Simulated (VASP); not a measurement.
## SnO: single point with PBE

Crystal: SnO.

```
Sn O
1.0
     3.79860    0.00000    0.00000
     0.00000    3.79860    0.00000
     0.00000    0.00000    4.74398
Sn O
2 2
Direct
  0.50000 0.00000 0.24641
  0.00000 0.50000 0.75359
  0.00000 0.00000 0.00000
  0.50000 0.50000 0.00000
```

This cell differs from its parent crystal: z stretched by -2 %, then relaxed in part.

```yaml
Program: VASP 6.6.1
Task: single point
Functional: PBE
Potentials_or_basis: VASP PAW PBE potentials, release 64 (Sn_d, O)
Cutoff: 520 eV
k_mesh: 12 × 12 × 10
Occupations: fermi-dirac, width 0.05 eV
Spin: no spin polarisation
```

```json
{
  "Pressure": "3.9 GPa",
  "Largest force": "0.084 eV/Å",
  "Band gap on the k mesh": "zero (bands 20 and 21 overlap by 0.22 eV)"
}
```

Forces on the atoms (eV/Å):
```
Sn   0.000  0.000  0.084
Sn   0.000  0.000 -0.084
O    0.000  0.000  0.000
O    0.000  0.000  0.000
```

Stress tensor (GPa, compression positive):
```
4.37 0.00 0.00
0.00 4.37 0.00
0.00 0.00 2.98
```

Levels at points of the mesh, in eV from the Fermi level:
| k point | band 16 | band 17 | band 18 | band 19 | band 20 | band 21 | band 22 | band 23 | band 24 | band 25 |
| --- | --- | --- | --- | --- | --- | --- | --- | --- | --- | --- |
| (0.00, 0.00, 0.00) | -6.31 | -3.54 | -3.18 | -3.18 | -0.02 | 2.19 | 4.40 | 4.40 | 4.67 | 5.81 |
| (0.50, 0.00, 0.00) | -5.06 | -4.87 | -4.87 | -2.91 | -2.91 | 3.23 | 3.23 | 5.74 | 5.74 | 6.19 |
| (0.50, 0.50, 0.00) | -5.18 | -2.52 | -2.52 | -2.02 | -2.02 | -0.23 | -0.23 | 4.38 | 4.38 | 7.41 |
| (0.00, 0.00, 0.50) | -3.63 | -3.20 | -3.20 | -3.02 | -2.35 | 1.74 | 2.66 | 2.66 | 3.55 | 7.94 |
| (0.50, 0.00, 0.50) | -5.56 | -4.82 | -4.82 | -1.86 | -1.86 | 2.62 | 2.62 | 5.20 | 5.20 | 6.78 |
| (0.50, 0.50, 0.50) | -5.73 | -2.92 | -2.92 | -2.53 | -2.53 | 2.13 | 2.13 | 4.18 | 4.18 | 5.61 |

Run time: 5.2 min on 1 thread of AMD EPYC (Zen 3), on a shared host, peak memory 0.33 GiB.

Caveat: the cell differs from its parent crystal (z stretched by -2 %, then relaxed in part); the cell stands under pressure; semilocal functionals underestimate gaps, and a narrow one can read as zero; spin-orbit coupling is left out, which moves the levels of the heavy elements.
